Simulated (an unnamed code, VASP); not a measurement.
**One calculation of Mg, two programs**

File INCAR:

```
PREC     = Accurate       # precision mode
ENCUT    = 520            # plane-wave cutoff, eV
EDIFF    = 1E-6           # SCF threshold, eV
ISMEAR   = 0              # smearing method
SIGMA    = 0.1            # smearing width, eV
LREAL    = False          # projectors in reciprocal space
LASPH    = True           # aspherical terms in the spheres
NELM     = 60             # most SCF steps
ALGO     = Normal         # electronic algorithm
ISIF     = 2              # what is computed and relaxed
LWAVE    = False          # write WAVECAR
LCHARG   = False          # write CHGCAR
GGA      = PS             # functional
NBANDS   = 7              # bands
```

File KPOINTS:

```
Automatic mesh
0
Gamma
  14 14 12
```

The input POSCAR:

```
Mg
1.0
    3.0646667126      0.0003660360      0.0000000000
   -1.5320163599      2.6596285618      0.0000000000
    0.0000000000      0.0000000000      3.1081701915
Mg
1
Direct
    0.0000000000      0.0000000000      0.0000000000
```

Input for the unnamed code:

```yaml
crystal:
  lattice:
    - [3.0646667126, 0.000366036, 0.0]
    - [-1.5320163599, 2.6596285618, 0.0]
    - [0.0, 0.0, 3.1081701915]
  atoms:
    - { symbol: Mg, position: [0.0, 0.0, 0.0] }
basis:
  ecutwfc: 420
kpoints:
  mp_grid: { grid: [14, 14, 12] }
hamiltonian:
  xc: pbesol
scf:
  occupations: { method: gaussian, width: 0.1 }
output:
  forces: true
  stress: true
  eigenvalues: true
```

Alike in both runs: task single point; functional PBEsol; k mesh 14 × 14 × 12; occupations gaussian, width 0.1 eV; no spin polarisation.

```csv
,VASP,unnamed code
version,VASP 6.6.1,unnamed code
potentials or method,"VASP PAW PBE potentials, release 64 (Mg)","scalar-relativistic, plane waves, PAW"
plane-wave cutoff (eV),520,420
valence electrons in the cell,2,10
```

|  | VASP | unnamed code | unnamed code less VASP |
| --- | --- | --- | --- |
| gap on the k mesh at the Fermi level (eV) | none | none | - |
| pressure (GPa) | -0.3 | -0.2 | +0.03 |
| traceless stress, the component that is largest in VASP (GPa) | -0.53 | -0.53 | -0.001 |

VASP's potentials were made for PBE, not for PBEsol. A gap of «none» marks a metal or a gap that the smearing closes. VASP's potentials hold 2 valence electrons a cell and the unnamed code's 10, so a difference there can come from the potentials and not from the codes.

How long it took:

- unnamed code: 14 s of wall time on 1 thread (processor not recorded), started by `dft run input.yaml --threads 1 --pin off --max-ram 1331MiB --backend cpu --events-out ev --progress --plain --runs-dir out`.

Each time is that of a single run on a host shared with other jobs, which can slow it. A run may also have computed things that aren't shown. The unnamed code was a development build.
